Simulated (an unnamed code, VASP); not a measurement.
**CuO: VASP beside the unnamed code**

```xyz
4
Lattice="2.0126 -2.0159 0.1607 2.0126 2.0159 0.1607 -0.4016 0.0000 5.0278" Properties=species:S:1:pos:R:3 pbc="T T T"
Cu    0.9824    1.0079    0.0878
Cu    0.7816   -1.0079    2.6017
O     1.8884    0.0000    1.4251
O     1.6875    0.0000    3.9390
```

Alike in both runs: functional LDA; k mesh 14 × 14 × 8; occupations gaussian, width 0.1 eV; no spin polarisation.

The unnamed code relaxed the structure, and its values are those at the end. VASP's run is a single point on that final structure, the one shown.

```csv
,VASP,unnamed code
version,VASP 6.6.1,unnamed code
potentials or method,"VASP PAW LDA potentials, release 64 (Cu, O)","scalar-relativistic, plane waves, PAW"
plane-wave cutoff (eV),520,420
valence electrons in the cell,34,50
```

```csv
,VASP,unnamed code,unnamed code less VASP
gap on the k mesh at the Fermi level (eV),none,none,-
pressure (GPa),1.1,0.0,-1.07
```

LDA's correlation is that of Perdew and Zunger in VASP and of Perdew and Wang (1992) in the unnamed code. A gap of «none» marks a metal or a gap that the smearing closes. VASP's potentials hold 34 valence electrons a cell and the unnamed code's 50, so a difference there can come from the potentials and not from the codes.

How long it took:

- unnamed code: 249 s of wall time on 1 thread of an Arm Neoverse V1, started by `dft run input.yaml --threads 1 --pin off --max-ram 2560MiB --backend cpu --events-out ev --progress --plain --runs-dir out`.

Each time is that of a single run on a shared host, so it is rough. The unnamed code's time covers its whole relaxation, of 8 steps. The unnamed code was a development build. These times show the scale of the cost.
